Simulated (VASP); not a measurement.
A run of VASP 6.6.1 is set up as follows.

File INCAR:

```
SYSTEM = Ta6N6Cl
  PREC = Accurate
  ENCUT = 520
  EDIFF = 1E-6
  ISMEAR = 0
  SIGMA = 0.1
  LREAL = Auto
  LASPH = .True.
  NELM = 60
  ALGO = Normal
  ISIF = 2
  LWAVE = .False.
  LCHARG = .False.
  LDIPOL = .True.
  IDIPOL = 3
  DIPOL = 0.5 0.5 0.470
  GGA = PE
  IVDW = 12
  NBANDS = 122
```

The input KPOINTS:

```
Automatic mesh
0
Gamma
  3 3 1
  0 0 0
```

POSCAR

```
Ta6N6Cl
1.0
    6.2014901218      0.0000000000      0.0000000000
    0.0000000000      6.2014901218      0.0000000000
    0.0000000000      0.0000000000     22.3851157186
Ta N Cl
12 12 2
Direct
    0.5000000000      0.5000000000      0.3573803281
    0.5000000000      0.0000000000      0.3573803281
    0.0000000000      0.5000000000      0.3573803281
    0.0000000000      0.0000000000      0.3573803281
    0.7782503621      0.7411447091      0.4525317462
    0.7209386857      0.2412543032      0.4524437534
    0.2266021146      0.7420246294      0.4579055938
    0.2730281506      0.2420446010      0.4575900162
    0.0102038785     -0.0057009498      0.5543427902
    0.0068238758      0.5073265027      0.5450059042
    0.4928533624      0.0071619676      0.5450041505
    0.4889823832      0.4965142481      0.5542812872
    0.2500000000      0.2500000000      0.3573803281
    0.2500000000      0.7500000000      0.3573803281
    0.7500000000      0.2500000000      0.3573803281
    0.7500000000      0.7500000000      0.3573803281
    0.5004698362      0.5212661992      0.4528012326
    0.4998810708     -0.0406980416      0.4513187628
   -0.0003152680      0.4594444064      0.4511724973
   -0.0012001297      0.0212853399      0.4527794371
    0.7481964927      0.7481991103      0.5503859199
    0.7510162628      0.2481467949      0.5500798195
    0.2572262277      0.7501970398      0.5601220071
    0.2423281173      0.2497858160      0.5595210825
    0.5239293650      0.4865773782      0.6589384242
   -0.0252616239     -0.0109223759      0.6590050295
```

Potentials or basis: VASP PAW PBE potentials, release 64 (Ta_pv, N, Cl).

Launch:

```sh
$ cat potpaw_PBE.64/Ta_pv/POTCAR potpaw_PBE.64/N/POTCAR potpaw_PBE.64/Cl/POTCAR > POTCAR
$ mpirun -np 1 vasp_std > vasp.out
```

Problem. Predict the dispersion energy per atom.

Solution. -0.309 eV.

Problem. Predict the largest force.

Solution. 2.651 eV/Å.

Problem. What does it give for the band gap on the k mesh?

Solution. Zero (bands 103 and 104 overlap by 0.23 eV).

Forces on the atoms (eV/Å):
```
Ta   0.209 -0.306  2.002
Ta   0.516  0.382  1.844
Ta  -0.514  0.354  1.842
Ta  -0.204 -0.320  2.015
Ta   0.007 -0.003  0.009
Ta  -0.007 -0.002  0.011
Ta  -0.004 -0.001  0.008
Ta   0.004 -0.010  0.018
Ta   0.001  0.010  0.022
Ta   0.003 -0.001  0.019
Ta  -0.004  0.016  0.016
Ta   0.004 -0.026  0.028
N    0.218 -0.104 -1.397
N   -0.240 -0.101 -1.335
N    0.380  0.050 -2.623
N   -0.368  0.052 -2.580
N   -0.001  0.008 -0.005
N    0.001 -0.008 -0.010
N    0.001 -0.013  0.007
N   -0.001  0.001  0.001
N    0.001  0.006  0.041
N    0.001  0.007  0.031
N   -0.004  0.001  0.032
N   -0.001  0.004  0.020
Cl   0.000  0.006 -0.007
Cl   0.003 -0.001 -0.009
```

Caveat: spin-orbit coupling is left out, which moves the levels of the heavy elements.

Timing: the PBE+D3(BJ) single point behind this (26 atoms in its input) took 40 min of wall time on one MPI rank of Intel Xeon Platinum 8375C (Ice Lake). The host was shared with other jobs, which can slow a run.
